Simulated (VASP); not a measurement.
# HfB2 in VASP: single point with PBE

Aim: the single point of HfB2 with PBE.

All numbers are computed with VASP 6.6.1; they aren't measurements. Logs are shortened: lines on timing, memory, paths and dates and some standing lists are left out, and cuts for length are marked.

## Step 1: The cell of the first run

The cell holds a slab with vacuum, 15 atoms: a = 3.460 Å, b = 5.421 Å, c = 20.260 Å, α = 90.00°, β = 90.00°, γ = 90.00°.

## Step 2: Single point, PBE

INCAR

```
SYSTEM = HfB2
  ALGO = Normal
  DIPOL = 0.5 0.5 0.500
  EDIFF = 1E-6
  ENCUT = 420
  GGA = PE
  GGA_COMPAT = .FALSE.
  IDIPOL = 3
  ISIF = 2
  ISMEAR = 1
  LASPH = .TRUE.
  LCHARG = .FALSE.
  LDIPOL = .TRUE.
  LREAL = .FALSE.
  LWAVE = .FALSE.
  NBANDS = 53
  NELM = 120
  NELMDL = -8
  PREC = Accurate
  SIGMA = 0.1
```

KPOINTS

```
k-points
0
G
  12 8 1
  0 0 0
```

POSCAR

```
HfB2
1.0
    3.4600000000      0.0000000000      0.0000000000
    0.0000000000      5.4213190000      0.0000000000
    0.0000000000      0.0000000000     20.2600000000
Hf B
5 10
Direct
    0.0000000000      0.0000000000      0.3410058698
    0.0000000000      0.5000000000      0.4193480560
    0.0000000000      1.0000000000      0.5000000007
    0.0000000000      0.5000000000      0.5806519446
    0.0000000000      1.0000000000      0.6589941280
    0.5000000000      0.6594580211      0.3477169902
    0.5000000000      0.3405419789      0.3477169902
    0.5000000000      0.1644097669      0.4212056319
    0.5000000000      0.8355902331      0.4212056319
    0.5000000000      0.6665128454      0.5000000018
    0.5000000000      0.3334871546      0.5000000018
    0.5000000000      0.1644097663      0.5787943679
    0.5000000000      0.8355902337      0.5787943679
    0.5000000000      0.6594580222      0.6522830087
    0.5000000000      0.3405419778      0.6522830087
```

Potentials or basis: VASP PAW PBE potentials, release 64 (Hf_pv, B).

Started as:

```console
$ cat potpaw_PBE.64/Hf_pv/POTCAR potpaw_PBE.64/B/POTCAR > POTCAR
$ mpirun -np 1 vasp_std > vasp.out
```

OUTCAR:

```text
SYSTEM = HfB2
   EDIFF = 1E-6
   ENCUT = 420
   GGA = PE
   ISIF = 2
   ISMEAR = 1
   LASPH = .TRUE.
   LREAL = .FALSE.
   NELM = 120
   NELMDL = -8
   PREC = Accurate

 ion  position               nearest neighbor table
   1  0.000  0.000  0.341-   6 2.53   7 2.53   6 2.53   7 2.53   8 2.54   9 2.54   8 2.54   9 2.54
                             2 3.14   2 3.14   3 3.22
   2  0.000  0.500  0.419-   6 2.42   7 2.42   6 2.42   7 2.42   8 2.51   9 2.51   8 2.51   9 2.51
                            10 2.55  11 2.55  10 2.55  11 2.55   1 3.14   1 3.14   3 3.17   3 3.17
   3  0.000  0.000  0.500-  10 2.50  11 2.50  10 2.50  11 2.50  12 2.52  13 2.52  12 2.52  13 2.52
                             8 2.52   9 2.52   8 2.52   9 2.52   4 3.17   4 3.17   2 3.17   2 3.17
   4  0.000  0.500  0.581-  14 2.42  15 2.42  14 2.42  15 2.42  12 2.51  13 2.51  12 2.51  13 2.51
                            10 2.55  11 2.55  10 2.55  11 2.55   5 3.14   5 3.14   3 3.17   3 3.17
   5  0.000  0.000  0.659-  14 2.53  15 2.53  14 2.53  15 2.53  12 2.54  13 2.54  12 2.54  13 2.54
                             4 3.14   4 3.14   3 3.22
   6  0.500  0.659  0.348-   7 1.73   9 1.77   2 2.42   2 2.42   1 2.53   1 2.53
   7  0.500  0.341  0.348-   6 1.73   8 1.77   2 2.42   2 2.42   1 2.53   1 2.53
   8  0.500  0.164  0.421-   7 1.77   9 1.78  11 1.84   2 2.51   2 2.51   3 2.52   3 2.52   1 2.54
                             1 2.54
   9  0.500  0.836  0.421-   6 1.77   8 1.78  10 1.84   2 2.51   2 2.51   3 2.52   3 2.52   1 2.54
                             1 2.54
  10  0.500  0.667  0.500-  11 1.81  13 1.84   9 1.84   3 2.50   3 2.50   4 2.55   4 2.55   2 2.55
                             2 2.55
  11  0.500  0.333  0.500-  10 1.81  12 1.84   8 1.84   3 2.50   3 2.50   4 2.55   4 2.55   2 2.55
                             2 2.55
  12  0.500  0.164  0.579-  15 1.77  13 1.78  11 1.84   4 2.51   4 2.51   3 2.52   3 2.52   5 2.54
                             5 2.54
  13  0.500  0.836  0.579-  14 1.77  12 1.78  10 1.84   4 2.51   4 2.51   3 2.52   3 2.52   5 2.54
                             5 2.54
  14  0.500  0.659  0.652-  15 1.73  13 1.77   4 2.42   4 2.42   5 2.53   5 2.53
  15  0.500  0.341  0.652-  14 1.73  12 1.77   4 2.42   4 2.42   5 2.53   5 2.53

  LATTYP: Found a simple orthorhombic cell.
 ALAT       =     3.4600000000
 B/A-ratio  =     1.5668552023
 C/A-ratio  =     5.8554913295

  Lattice vectors:

 A1 = (   3.4600000000,   0.0000000000,   0.0000000000)
 A2 = (   0.0000000000,   5.4213190000,   0.0000000000)
 A3 = (   0.0000000000,   0.0000000000,  20.2600000000)

Analysis of symmetry for initial positions (statically):
=====================================================================
 Subroutine PRICEL returns:
 Original cell was already a primitive cell.

 Routine SETGRP: Setting up the symmetry group for a
 simple orthorhombic supercell.

 Subroutine GETGRP returns: Found  8 space group operations
 (whereof  8 operations were pure point group operations)
 out of a pool of  8 trial point group operations.

The static configuration has the point symmetry D_2h.

Analysis of symmetry for dynamics (positions and initial velocities):
=====================================================================
 Subroutine PRICEL returns:
 Original cell was already a primitive cell.

 Routine SETGRP: Setting up the symmetry group for a
 simple orthorhombic supercell.

 Subroutine GETGRP returns: Found  8 space group operations
 (whereof  8 operations were pure point group operations)
 out of a pool of  8 trial point group operations.

The dynamic configuration has the point symmetry D_2h.

 Subroutine INISYM returns: Found  8 space group operations
 (whereof  8 operations are pure point group operations),
 and found     1 'primitive' translations

----------------------------------------------------------------------------------------

                                     Primitive cell

  volume of cell :     380.0323

  direct lattice vectors                    reciprocal lattice vectors
     3.460000000  0.000000000  0.000000000     0.289017341  0.000000000  0.000000000
     0.000000000  5.421319000  0.000000000     0.000000000  0.184456956  0.000000000
     0.000000000  0.000000000 20.260000000     0.000000000  0.000000000  0.049358342

  length of vectors
     3.460000000  5.421319000 20.260000000     0.289017341  0.184456956  0.049358342

  position of ions in fractional coordinates (direct lattice)
     0.000000000  0.000000000  0.341005870
     0.000000000  0.500000000  0.419348056
     0.000000000  0.000000000  0.500000001
     0.000000000  0.500000000  0.580651945
     0.000000000  0.000000000  0.658994128
     0.500000000  0.659458021  0.347716990
     0.500000000  0.340541979  0.347716990
     0.500000000  0.164409767  0.421205632
     0.500000000  0.835590233  0.421205632
     0.500000000  0.666512845  0.500000002
     0.500000000  0.333487155  0.500000002
     0.500000000  0.164409766  0.578794368
     0.500000000  0.835590234  0.578794368
     0.500000000  0.659458022  0.652283009
     0.500000000  0.340541978  0.652283009

  ion indices of the primitive-cell ions
   primitive index   ion index
                 1           1
                 2           2
                 3           3
                 4           4
                 5           5
                 6           6
                 7           7
                 8           8
                 9           9
                10          10
                11          11
                12          12
                13          13
                14          14
                15          15

----------------------------------------------------------------------------------------

 KPOINTS: k-points

Automatic generation of k-mesh.
 Grid dimensions read from file:
 generate k-points for:   12    8    1

 Generating k-lattice:

  Cartesian coordinates                     Fractional coordinates (reciprocal lattice)
     0.024084778  0.000000000  0.000000000     0.083333333  0.000000000  0.000000000
     0.000000000  0.023057119  0.000000000     0.000000000  0.125000000  0.000000000
     0.000000000  0.000000000  0.049358342     0.000000000  0.000000000  1.000000000

  Length of vectors
     0.024084778  0.023057119  0.049358342

  Shift w.r.t. Gamma in fractional coordinates (k-lattice)
     0.000000000  0.000000000  0.000000000

 Subroutine IBZKPT returns following result:
 ===========================================

 Found     35 irreducible k-points:

 Following reciprocal coordinates:
            Coordinates               Weight
  0.000000  0.000000  0.000000      1.000000
  0.083333  0.000000  0.000000      2.000000
  0.166667  0.000000  0.000000      2.000000
  0.250000  0.000000  0.000000      2.000000
  0.333333  0.000000  0.000000      2.000000
  0.416667  0.000000  0.000000      2.000000
[... 16 lines left out ...]
  0.083333  0.375000  0.000000      4.000000
  0.166667  0.375000  0.000000      4.000000
 [... further k-points ...]
   k-points           NKPTS =     35   k-points in BZ     NKDIM =     35   number of bands    NBANDS=     53
   number of dos      NEDOS =    301   number of ions     NIONS =     15
   total plane-waves  NPLWV = 120960
   dimension x,y,z NGX =    24 NGY =   36 NGZ =  140
   dimension x,y,z NGXF=    48 NGYF=   72 NGZF=  280
   ions per type =               5  10
   NGX,Y,Z   is equivalent  to a cutoff of  11.53, 11.04, 11.49 a.u.
   NGXF,Y,Z  is equivalent  to a cutoff of  23.06, 22.08, 22.98 a.u.
 SYSTEM =  HfB2
   PREC   = accura    normal or accurate (medium, high low for compatibility)
   ISTART =      0    job   : 0-new  1-cont  2-samecut
   ICHARG =      2    charge: 1-file 2-atom 10-const
   ISPIN  =      1    spin polarized calculation?
   LNONCOLLINEAR =      F non collinear calculations
   LSORBIT =      F    spin-orbit coupling
   LASPH  =      T    aspherical Exc in radial PAW
   ENCUT  =  420.0 eV  30.87 Ry    5.56 a.u.   5.78  9.06 33.85*2*pi/ulx,y,z
   NELM   =    120;   NELMIN=  2; NELMDL= -8     # of ELM steps
   EDIFF  = 0.1E-05   stopping-criterion for ELM
   LREAL  =      F    real-space projection
   EDIFFG = 0.1E-04   stopping-criterion for IOM
   NSW    =      0    number of steps for IOM
   IBRION =     -1    ionic relax: 0-MD 1-quasi-New 2-CG
   NFREE  =      0    steps in history (QN), initial steepest desc. (CG)
   ISIF   =      2    stress and relaxation
   ISYM   =      2    0-nonsym 1-usesym 2-fastsym
   POTIM  = 0.5000    time-step for ionic-motion
   TEBEG  =    0.0;   TEEND  =   0.0 temperature during run
   PSTRESS=    0.0 pullay stress
   NELECT =      80.0000    total number of electrons
   NUPDOWN=      -1.0000    fix difference up-down
   EMIN   =  10.00;   EMAX   =-10.00  energy-range for DOS
   EFERMI =   0.00;   METHOD = LEGACY
   ISMEAR =     1;   SIGMA  =   0.10  broadening in eV -4-tet -1-fermi 0-gaus
   EFERMI_NEDOS =   21; number of points for ismear=-14 and -15
   IALGO  =     38    algorithm
   IMIX   =      4    mixing-type and parameters
     AMIX     =   0.40;   BMIX     =  1.00
     AMIX_MAG =   1.60;   BMIX_MAG =  1.00
  volume/ion in A,a.u.               =      25.34       170.97
  Fermi-wavevector in a.u.,A,eV,Ry     =   0.973863  1.840335 12.903897  0.948410
  Thomas-Fermi vector in A             =   2.104277
   LORBIT       =      0    0 simple, 1 ext, 2 COOP (PROOUT), +10 PAW based schemes
   GGA     = PE    functional components
   LHFCALC =     F    Hartree Fock is set to
   AEXX    =    0.0000 exact exchange contribution
   IVDW    =     0    specifies the selected vdW correction
   LEPSILON=     F    determine dielectric tensor
   LRPA    =     F    only Hartree local field effects (RPA)
 non-spin polarized calculation
 Methfessel and Paxton  Order N= 1 SIGMA  =   0.10
  energy-cutoff  :      420.00
  volume of cell :      380.03
 maximum number of plane-waves:      7488
 NGX is ok and might be reduce to    24
   NGX = 11   NGY = 19   NGZ = 67

 dipolmoment           0.000000      0.000000     -0.000000 electrons x Angstroem

 number of electron      80.0000005 magnetization

 dipolmoment           0.000000      0.000000      0.000000 electrons x Angstroem

 Free energy of the ion-electron system (eV)
  ---------------------------------------------------
  ext. energy  EPLUGINS =         0.00000000
  ---------------------------------------------------
  free energy    TOTEN  =      -123.51703900 eV

  energy without entropy =     -123.51628477  energy(sigma->0) =     -123.51678759

 E-fermi :   0.2157     XC(G=0):  -6.0035

 val. band max:        0.1935203128   @ k =   0.0000   0.3750   0.0000
 cond. band min:       0.2214011492   @ k =   0.0833   0.2500   0.0000
 fundamental gap:      0.0278808364
 Fermi energy:         0.2156804495

 k-point     1 :       0.0000    0.0000    0.0000
  band No.  band energies     occupation
      1     -30.6658      2.00000
      2     -30.6445      2.00000
      3     -30.3360      2.00000
      4     -30.3263      2.00000
      5     -30.1781      2.00000
      6     -30.1770      2.00000
[... 44 lines left out ...]
     51       3.6623      0.00000
     52       3.8859      0.00000
[... 1263 lines left out ...]
     51       3.8554      0.00000
     52       4.5422      0.00000

 [... further k-points ...]

 [bands above 52 left out]

------------------------ aborting loop because EDIFF is reached ----------------------------------------

 vacuum level on the upper side and lower side of the slab       (xc-potential included)        -0.185        -0.185

  FORCE on cell =-STRESS in cart. coord.  units (eV):
  Direction    XX          YY          ZZ          XY          YZ          ZX
  --------------------------------------------------------------------------------------
  -------------------------------------------------------------------------------------
  Total       -6.0204851     -6.9553815     -0.4436973      0.0000000      0.0000000      0.0000000
  in kB      -25.3817501    -29.3231777     -1.8705825      0.0000000      0.0000000      0.0000000
  external PRESSURE =     -18.8585034 kB  Pullay stress =       0.0000000 kB

 VOLUME and BASIS-vectors are now :
 -----------------------------------------------------------------------------
  energy-cutoff  :      420.00
  volume of cell :      380.03
      direct lattice vectors                 reciprocal lattice vectors
     3.460000000  0.000000000  0.000000000     0.289017341  0.000000000  0.000000000
     0.000000000  5.421319000  0.000000000     0.000000000  0.184456956  0.000000000
     0.000000000  0.000000000 20.260000000     0.000000000  0.000000000  0.049358342

 POSITION                                       TOTAL-FORCE (eV/Angst)
 -----------------------------------------------------------------------------------
      0.00000      0.00000      6.90878         0.000000     -0.000000      0.064029
      0.00000      2.71066      8.49599        -0.000000     -0.000000      0.004607
      0.00000      0.00000     10.13000        -0.000000     -0.000000      0.000000
      0.00000      2.71066     11.76401         0.000000     -0.000000     -0.004607
      0.00000      0.00000     13.35122        -0.000000     -0.000000     -0.064029
      1.73000      3.57513      7.04475         0.000000      0.008997      0.000679
      1.73000      1.84619      7.04475         0.000000     -0.008997      0.000679
      1.73000      0.89132      8.53363        -0.000000     -0.006015     -0.011740
      1.73000      4.53000      8.53363        -0.000000      0.006015     -0.011740
      1.73000      3.61338     10.13000         0.000000      0.003221      0.000000
      1.73000      1.80794     10.13000        -0.000000     -0.003221      0.000000
      1.73000      0.89132     11.72637        -0.000000     -0.006015      0.011740
      1.73000      4.53000     11.72637        -0.000000      0.006015      0.011740
      1.73000      3.57513     13.21525        -0.000000      0.008997     -0.000679
      1.73000      1.84619     13.21525         0.000000     -0.008997     -0.000679
 -----------------------------------------------------------------------------------
    total drift:                                0.000000      0.000000      0.000006

  FREE ENERGIE OF THE ION-ELECTRON SYSTEM (eV)
  ---------------------------------------------------
  free  energy   TOTEN  =      -123.5170390009 eV

  energy  without entropy=     -123.5162847746  energy(sigma->0) =     -123.51678759

 vacuum level on the upper side and lower side of the slab         4.268         4.268
```

It took 28 min on 1 thread of Oxide Virtual Turin-like, shared host; peak memory 0.52 GiB.

What came out:

```yaml
Free_energy: -123.5170 eV
Largest_force: 0.064 eV/Å
Band_gap_on_the_k_mesh: zero (bands 40 and 41 overlap by 0.80 eV)
```

Forces in eV/Å, atoms in the order of the input:
```
Hf   0.000  0.000  0.064
Hf   0.000  0.000  0.005
Hf   0.000  0.000  0.000
Hf   0.000  0.000 -0.005
Hf   0.000  0.000 -0.064
B    0.000  0.009  0.001
B    0.000 -0.009  0.001
B    0.000 -0.006 -0.012
B    0.000  0.006 -0.012
B    0.000  0.003  0.000
B    0.000 -0.003  0.000
B    0.000 -0.006  0.012
B    0.000  0.006  0.012
B    0.000  0.009 -0.001
B    0.000 -0.009 -0.001
```

Caveat: spin-orbit coupling is left out, which moves the levels of the heavy elements.

The gap in the log of VASP goes by the Fermi energy; the results here count the filled bands.